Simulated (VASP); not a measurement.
# Ga (Cmce) in VASP: single point with r2SCAN

Aim: the single point of Ga with r2SCAN.

All numbers are computed with VASP 6.6.1; they aren't measurements. Logs are shortened: lines on timing, memory, paths and dates and some standing lists are left out, and cuts for length are marked.

**1. The cell of the first run**

It takes space group Cmce (No. 64, orthorhombic). Conventional cell: a = 4.479 Å, b = 7.590 Å, c = 4.485 Å, α = 90.00°, β = 90.00°, γ = 90.00°. Within 3.2 Å of Ga (site symmetry m) lie 7 Ga at 2.42 to 2.78 Å.

**2. Single point, r2SCAN**

The input, POSCAR:

```
Ga
1.0
   -2.2393290000      0.0000000000      3.7952470000
    0.0000000000     -4.4846150000      0.0000000000
    2.2393290000      0.0000000000      3.7952470000
Ga
4
Direct
    0.1525000000      0.9215000000      0.1525000000
    0.6525000000      0.5785000000      0.6525000000
    0.8475000000      0.0785000000      0.8475000000
    0.3475000000      0.4215000000      0.3475000000
```

The input, INCAR.step1:

```
ALGO     = Normal         # electronic algorithm
EDIFF    = 1E-5           # SCF threshold, eV
ENCUT    = 550            # plane-wave cutoff, eV
GGA      = PE             # functional
GGA_COMPAT= F            
ISMEAR   = 1              # smearing method
LASPH    = T              # aspherical terms in the spheres
LCHARG   = F              # write CHGCAR
LREAL    = F              # projectors in reciprocal space
LWAVE    = T              # write WAVECAR
NBANDS   = 34             # bands
NELM     = 120            # most SCF steps
PREC     = Accurate       # precision mode
SIGMA    = 0.0349         # smearing width, eV
```

The input, INCAR.step2:

```
ALGO     = Normal         # electronic algorithm
EDIFF    = 1E-6           # SCF threshold, eV
ENCUT    = 550            # plane-wave cutoff, eV
GGA_COMPAT= F            
ISIF     = 2              # what is computed and relaxed
ISMEAR   = 1              # smearing method
ISTART   = 1            
LASPH    = T              # aspherical terms in the spheres
LCHARG   = F              # write CHGCAR
LMIXTAU  = T            
LREAL    = F              # projectors in reciprocal space
LWAVE    = F              # write WAVECAR
METAGGA  = R2SCAN         # meta-GGA
NBANDS   = 34             # bands
NELM     = 120            # most SCF steps
PREC     = Accurate       # precision mode
SIGMA    = 0.0349         # smearing width, eV
```

The input, KPOINTS:

```
k-points
0
Gamma
  7 6 7
```

Potentials or basis: VASP PAW PBE potentials, release 64 (Ga_d).

Run with:

```bash
$ cat potpaw_PBE.64/Ga_d/POTCAR > POTCAR
$ cp INCAR.step1 INCAR
$ mpirun -np 1 vasp_std > vasp.out
$ cp INCAR.step2 INCAR
$ mpirun -np 1 vasp_std > vasp.out
```

OUTCAR:

```text
EDIFF = 1E-6
   ENCUT = 550
   ISIF = 2
   ISMEAR = 1
   ISTART = 1
   LASPH = T
   LREAL = F
   METAGGA = R2SCAN
   NELM = 120
   PREC = Accurate

 ion  position               nearest neighbor table
   1  0.153  0.922  0.153-   3 2.42   4 2.69   4 2.69   2 2.72   2 2.72   3 2.78   3 2.78
   2  0.653  0.578  0.653-   4 2.42   3 2.69   3 2.69   1 2.72   1 2.72   4 2.78   4 2.78
   3  0.847  0.078  0.847-   1 2.42   2 2.69   2 2.69   4 2.72   4 2.72   1 2.78   1 2.78
   4  0.347  0.422  0.347-   2 2.42   1 2.69   1 2.69   3 2.72   3 2.72   2 2.78   2 2.78

  LATTYP: Found a base centered orthorhombic cell.
 ALAT       =     4.4786580000
 B/A-ratio  =     1.6948143841
 C/A-ratio  =     1.0013300859

  Lattice vectors:

 A1 = (   2.2393290000,   0.0000000000,  -3.7952470000)
 A2 = (   2.2393290000,   0.0000000000,   3.7952470000)
 A3 = (   0.0000000000,  -4.4846150000,   0.0000000000)

Analysis of symmetry for initial positions (statically):
=====================================================================
 Subroutine PRICEL returns:
 Original cell was already a primitive cell.

 Routine SETGRP: Setting up the symmetry group for a
 base centered orthorhombic supercell.

 Subroutine GETGRP returns: Found  8 space group operations
 (whereof  4 operations were pure point group operations)
 out of a pool of  8 trial point group operations.

The static configuration has the point symmetry C_2h.
 The point group associated with its full space group is D_2h.

Analysis of symmetry for dynamics (positions and initial velocities):
=====================================================================
 Subroutine PRICEL returns:
 Original cell was already a primitive cell.

 Routine SETGRP: Setting up the symmetry group for a
 base centered orthorhombic supercell.

 Subroutine GETGRP returns: Found  8 space group operations
 (whereof  4 operations were pure point group operations)
 out of a pool of  8 trial point group operations.

The dynamic configuration has the point symmetry C_2h.
 The point group associated with its full space group is D_2h.

 Subroutine INISYM returns: Found  8 space group operations
 (whereof  4 operations are pure point group operations),
 and found     1 'primitive' translations

----------------------------------------------------------------------------------------

                                     Primitive cell

  volume of cell :      76.2278

  direct lattice vectors                    reciprocal lattice vectors
    -2.239329000  0.000000000  3.795247000    -0.223281170  0.000000000  0.131743731
     0.000000000 -4.484615000  0.000000000     0.000000000 -0.222984582  0.000000000
     2.239329000  0.000000000  3.795247000     0.223281170  0.000000000  0.131743731

  length of vectors
     4.406642051  4.484615000  4.406642051     0.259250635  0.222984582  0.259250635

  position of ions in fractional coordinates (direct lattice)
     0.152500000  0.921500000  0.152500000
     0.652500000  0.578500000  0.652500000
     0.847500000  0.078500000  0.847500000
     0.347500000  0.421500000  0.347500000

  ion indices of the primitive-cell ions
   primitive index   ion index
                 1           1
                 2           2
                 3           3
                 4           4

----------------------------------------------------------------------------------------

 KPOINTS: k-points

Automatic generation of k-mesh.
 Grid dimensions read from file:
 generate k-points for:    7    6    7

 Generating k-lattice:

  Cartesian coordinates                     Fractional coordinates (reciprocal lattice)
    -0.031897310  0.000000000  0.018820533     0.142857143  0.000000000 -0.000000000
     0.000000000 -0.037164097  0.000000000     0.000000000  0.166666667  0.000000000
     0.031897310  0.000000000  0.018820533    -0.000000000  0.000000000  0.142857143

  Length of vectors
     0.037035805  0.037164097  0.037035805

  Shift w.r.t. Gamma in fractional coordinates (k-lattice)
     0.000000000  0.000000000  0.000000000

 Subroutine IBZKPT returns following result:
 ===========================================

 Found     64 irreducible k-points:

 Following reciprocal coordinates:
            Coordinates               Weight
  0.000000  0.000000  0.000000      1.000000
  0.142857  0.000000  0.000000      4.000000
  0.285714  0.000000  0.000000      4.000000
  0.428571  0.000000  0.000000      4.000000
  0.000000  0.166667  0.000000      2.000000
  0.142857  0.166667  0.000000      8.000000
[... 16 lines left out ...]
  0.142857  0.166667  0.142857      4.000000
  0.285714  0.166667  0.142857      8.000000
 [... further k-points ...]
   k-points           NKPTS =     64   k-points in BZ     NKDIM =     64   number of bands    NBANDS=     34
   number of dos      NEDOS =    301   number of ions     NIONS =      4
   total plane-waves  NPLWV =  46656
   dimension x,y,z NGX =    36 NGY =   36 NGZ =   36
   dimension x,y,z NGXF=    72 NGYF=   72 NGZF=   72
   ions per type =               4
   NGX,Y,Z   is equivalent  to a cutoff of  13.58, 13.35, 13.58 a.u.
   NGXF,Y,Z  is equivalent  to a cutoff of  27.16, 26.69, 27.16 a.u.
 SYSTEM =  unknown system
   PREC   = accura    normal or accurate (medium, high low for compatibility)
   ISTART =      1    job   : 0-new  1-cont  2-samecut
   ICHARG =      0    charge: 1-file 2-atom 10-const
   ISPIN  =      1    spin polarized calculation?
   LNONCOLLINEAR =      F non collinear calculations
   LSORBIT =      F    spin-orbit coupling
   LASPH  =      T    aspherical Exc in radial PAW
   ENCUT  =  550.0 eV  40.42 Ry    6.36 a.u.   8.43  8.58  8.43*2*pi/ulx,y,z
   NELM   =    120;   NELMIN=  2; NELMDL=  0     # of ELM steps
   EDIFF  = 0.1E-05   stopping-criterion for ELM
   LREAL  =      F    real-space projection
   EDIFFG = 0.1E-04   stopping-criterion for IOM
   NSW    =      0    number of steps for IOM
   IBRION =     -1    ionic relax: 0-MD 1-quasi-New 2-CG
   NFREE  =      0    steps in history (QN), initial steepest desc. (CG)
   ISIF   =      2    stress and relaxation
   ISYM   =      2    0-nonsym 1-usesym 2-fastsym
   POTIM  = 0.5000    time-step for ionic-motion
   TEBEG  =    0.0;   TEEND  =   0.0 temperature during run
   PSTRESS=    0.0 pullay stress
   NELECT =      52.0000    total number of electrons
   NUPDOWN=      -1.0000    fix difference up-down
   EMIN   =  10.00;   EMAX   =-10.00  energy-range for DOS
   EFERMI =   0.00;   METHOD = LEGACY
   ISMEAR =     1;   SIGMA  =   0.03  broadening in eV -4-tet -1-fermi 0-gaus
   EFERMI_NEDOS =   21; number of points for ismear=-14 and -15
   IALGO  =     38    algorithm
   IMIX   =      4    mixing-type and parameters
     AMIX     =   0.40;   BMIX     =  1.00
     AMIX_MAG =   1.60;   BMIX_MAG =  1.00
  volume/ion in A,a.u.               =      19.06       128.60
  Fermi-wavevector in a.u.,A,eV,Ry     =   1.441136  2.723352 28.257565  2.076872
  Thomas-Fermi vector in A             =   2.559802
   LORBIT       =      0    0 simple, 1 ext, 2 COOP (PROOUT), +10 PAW based schemes
   METAGGA = R2SCAN    functional components
   LHFCALC =     F    Hartree Fock is set to
   AEXX    =    0.0000 exact exchange contribution
   IVDW    =     0    specifies the selected vdW correction
   LEPSILON=     F    determine dielectric tensor
   LRPA    =     F    only Hartree local field effects (RPA)
 non-spin polarized calculation
 Methfessel and Paxton  Order N= 1 SIGMA  =   0.03
  energy-cutoff  :      550.00
  volume of cell :       76.23
 maximum number of plane-waves:      2259
 NGX is ok and might be reduce to    36

 number of electron      52.0000020 magnetization

 Free energy of the ion-electron system (eV)
  ---------------------------------------------------
  ext. energy  EPLUGINS =         0.00000000
  ---------------------------------------------------
  free energy    TOTEN  =       -45.72828774 eV

  energy without entropy =      -45.72821829  energy(sigma->0) =      -45.72826459

 E-fermi :   5.2926     XC(G=0): -11.8114

 val. band max:        5.2406925710   @ k =   0.2857   0.1667   0.2857
 cond. band min:       5.3030753928   @ k =   0.2857   0.1667   0.1429
 fundamental gap:      0.0623828218
 Fermi energy:         5.2926206238

 k-point     1 :       0.0000    0.0000    0.0000
  band No.  band energies     occupation
      1     -10.5521      2.00000
      2     -10.5419      2.00000
      3     -10.5389      2.00000
      4     -10.5108      2.00000
      5     -10.4533      2.00000
      6     -10.4244      2.00000
[... 26 lines left out ...]
     33      12.4904      0.00000
     34      12.8818      0.00000

 k-point     2 :       0.1429    0.0000    0.0000
  band No.  band energies     occupation
      1     -10.5510      2.00000
      2     -10.5427      2.00000
      3     -10.5358      2.00000
      4     -10.5202      2.00000
      5     -10.4392      2.00000
      6     -10.4194      2.00000
[... 26 lines left out ...]
     33      12.1179      0.00000
     34      13.2611      0.00000

 k-point     3 :       0.2857    0.0000    0.0000
  band No.  band energies     occupation
      1     -10.5541      2.00000
      2     -10.5410      2.00000
      3     -10.5373      2.00000
      4     -10.5127      2.00000
      5     -10.4432      2.00000
      6     -10.4148      2.00000
[... 26 lines left out ...]
     33      11.5168      0.00000
     34      12.8875      0.00000
[... 704 lines left out ...]
 k-point    23 :       0.1429    0.1667    0.1429
  band No.  band energies     occupation
      1     -10.5571      2.00000
      2     -10.5407      2.00000
      3     -10.5373      2.00000
      4     -10.5153      2.00000
      5     -10.4498      2.00000
      6     -10.4349      2.00000
[... 26 lines left out ...]
     33      12.3172      0.00000
     34      13.1295      0.00000

 k-point    24 :       0.2857    0.1667    0.1429
  band No.  band energies     occupation
      1     -10.5747      2.00000
      2     -10.5482      2.00000
      3     -10.5289      2.00000
      4     -10.5066      2.00000
      5     -10.4596      2.00000
      6     -10.4312      2.00000
[... 26 lines left out ...]
     33      12.0209      0.00000
     34      12.9823      0.00000

 [... further k-points ...]

------------------------ aborting loop because EDIFF is reached ----------------------------------------

  FORCE on cell =-STRESS in cart. coord.  units (eV):
  Direction    XX          YY          ZZ          XY          YZ          ZX
  --------------------------------------------------------------------------------------
  -------------------------------------------------------------------------------------
  Total       -0.7985750      0.5685256      1.1475752      0.0000000     -0.0000000      0.0000000
  in kB      -16.7846855     11.9494385     24.1200740      0.0000000     -0.0000000      0.0000000
  external PRESSURE =       6.4282757 kB  Pullay stress =       0.0000000 kB

 VOLUME and BASIS-vectors are now :
 -----------------------------------------------------------------------------
  energy-cutoff  :      550.00
  volume of cell :       76.23
      direct lattice vectors                 reciprocal lattice vectors
    -2.239329000  0.000000000  3.795247000    -0.223281170  0.000000000  0.131743731
     0.000000000 -4.484615000  0.000000000     0.000000000 -0.222984582  0.000000000
     2.239329000  0.000000000  3.795247000     0.223281170  0.000000000  0.131743731

 POSITION                                       TOTAL-FORCE (eV/Angst)
 -----------------------------------------------------------------------------------
      0.00000     -4.13257      1.15755         0.000000      0.171233      0.483409
      0.00000     -2.59435      4.95280         0.000000     -0.171233      0.483409
      0.00000     -0.35204      6.43294         0.000000     -0.171233     -0.483409
      0.00000     -1.89027      2.63770         0.000000      0.171233     -0.483409
 -----------------------------------------------------------------------------------
    total drift:                                0.000000      0.000000      0.000000

  FREE ENERGIE OF THE ION-ELECTRON SYSTEM (eV)
  ---------------------------------------------------
  free  energy   TOTEN  =       -45.7282877370 eV

  energy  without entropy=      -45.7282182941  energy(sigma->0) =      -45.72826459
```

It took 13 min on 1 thread of Oxide Virtual Turin-like, shared host; peak memory 0.26 GiB.

What came out:

| Item | Value |
| --- | --- |
| Free energy | -45.7283 eV |
| Pressure | 0.6 GPa |
| Largest force | 0.513 eV/Å |
| Band gap on the k mesh | zero (bands 26 and 27 overlap by 1.20 eV) |

Forces on the atoms (eV/Å):
```
Ga   0.000  0.171  0.483
Ga   0.000 -0.171  0.483
Ga   0.000 -0.171 -0.483
Ga   0.000  0.171 -0.483
```

Caveat: the PAW data sets were made with another functional, which shifts forces and pressure a little.

The gap in the log of VASP goes by the Fermi energy; the results here count the filled bands.